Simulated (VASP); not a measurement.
The system is HCl4.

```
CELL_PARAMETERS angstrom
-3.13859 3.13859 3.13859
3.13859 -3.13859 3.13859
3.13859 3.13859 -3.13859
ATOMIC_POSITIONS crystal
H 0.00000 0.00000 0.00000
Cl 0.00000 0.00000 0.50000
Cl 0.50000 0.00000 0.00000
Cl 0.00000 0.50000 0.00000
Cl 0.50000 0.50000 0.50000
```

The cell was generated, and may not be a known phase.

| Quantity | Value |
| --- | --- |
| Program | VASP 6.6.1 |
| Task | relaxation of cell and atoms |
| Functional | PBE |
| Dispersion | D3(BJ) |
| Potentials or basis | VASP PAW PBE potentials, release 64 (H, Cl) |
| Cutoff | 500 eV |
| k mesh | 4 × 4 × 4 |
| Occupations | gaussian, width 0.1 eV |
| Spin | no spin polarisation |

At the start: pressure -5.5 GPa; volume 24.73 Å³/atom.

Task: Where does the relaxation end?

Result: Over 4 steps the energy falls by 133.3 meV/atom and the volume is 18.73 Å³/atom (-24.3 %); space group Im-3m (No. 229, to 0.1 Å) before and after.

The path:
| step | energy change (eV) | largest force (eV/Å) | pressure (GPa) | volume (Å³) |
| --- | --- | --- | --- | --- |
| 1 | 0.0000 | 0.0000 | -5.49 | 123.67 |
| 2 | -0.4468 | 0.0000 | -4.09 | 109.10 |
| 3 | -0.6610 | 0.0000 | -0.88 | 96.45 |
| 4 | -0.6666 | 0.0000 | 0.28 | 93.63 |

Final structure:
```yaml
crystal:
  lattice:
    - [-2.86057, 2.86057, 2.86057]
    - [2.86057, -2.86057, 2.86057]
    - [2.86057, 2.86057, -2.86057]
  atoms:
    - { symbol: H, position: [0.00000, 0.00000, 0.00000] }
    - { symbol: Cl, position: [0.00000, 0.00000, 0.50000] }
    - { symbol: Cl, position: [0.50000, 0.00000, 0.00000] }
    - { symbol: Cl, position: [0.00000, 0.50000, 0.00000] }
    - { symbol: Cl, position: [0.50000, 0.50000, 0.50000] }
```

Caveat: the volume moved by over 15 % at a fixed basis, so the end points are rough; an odd number of electrons without spin polarisation forces a metal; a magnetic or distorted state may lie lower.

Run time: the PBE+D3(BJ) cell relaxation behind this (5 atoms in its input) needed 65 s of wall time on one MPI rank of Intel Xeon (Emerald Rapids). Launch command: `mpirun -np 1 vasp_std > vasp.out`. The host was shared, so the time is rough.
